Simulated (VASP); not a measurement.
Here is a VASP 6.6.1 calculation.

File INCAR:

```
SYSTEM = K2Cd4AuO2
ALGO = Normal
EDIFF = 1E-6
ENCUT = 520
GGA = PE
ISIF = 2
ISMEAR = 1
LASPH = .TRUE.
LCHARG = .TRUE.
LELF = .TRUE.
LREAL = .FALSE.
LVHAR = .TRUE.
LWAVE = .FALSE.
NBANDS = 54
NELM = 100
PREC = Accurate
SIGMA = 0.0973
```

KPOINTS

```
k-points
0
G
  5 5 5
  0 0 0
```

The input POSCAR:

```
K2Cd4AuO2
1.0
   -3.3100912090      3.3100912090      5.7544703350
    3.3100912090     -3.3100912090      5.7544703350
    3.3100912090      3.3100912090     -5.7544703350
Au O K Cd
1 2 2 4
Direct
    0.0000000000      0.0000000000      0.0000000000
    0.1768035562      0.1768035562      0.0000000000
    0.8231964438      0.8231964438      0.0000000000
    0.7500000000      0.2500000000      0.5000000000
    0.2500000000      0.7500000000      0.5000000000
    0.2875641552      0.2875641552      0.5751283104
    0.2875641552      0.7124358448      0.0000000000
    0.7124358448      0.7124358448      0.4248716896
    0.7124358448      0.2875641552      0.0000000000
```

Potentials or basis: VASP PAW PBE potentials, release 64 (Au, O, K_sv, Cd).

Launch:

```console
$ cat potpaw_PBE.64/Au/POTCAR potpaw_PBE.64/O/POTCAR potpaw_PBE.64/K_sv/POTCAR potpaw_PBE.64/Cd/POTCAR > POTCAR
$ mpirun -np 1 vasp_std > vasp.out
```

Problem. What does it give for the pressure?

Solution. 0.2 GPa.

Problem. Estimate the band gap on the k mesh.

Solution. Zero (an odd number of electrons rules out a gap without spin polarisation).

Problem. What does it give for the largest force?

Solution. 0.041 eV/Å.

Forces on the atoms (eV/Å):
```
Au   0.000  0.000  0.000
O    0.000  0.000  0.041
O    0.000  0.000 -0.041
K    0.000  0.000  0.000
K    0.000  0.000  0.000
Cd  -0.002 -0.002  0.000
Cd   0.002 -0.002  0.000
Cd   0.002  0.002  0.000
Cd  -0.002  0.002  0.000
```

Caveat: spin-orbit coupling is left out, which moves the levels of the heavy elements.

The PBE single point behind this (9 atoms in its input) needed 4.4 min of wall time on one MPI rank of AMD EPYC 9R45 (Zen 5). The host was shared with other jobs.
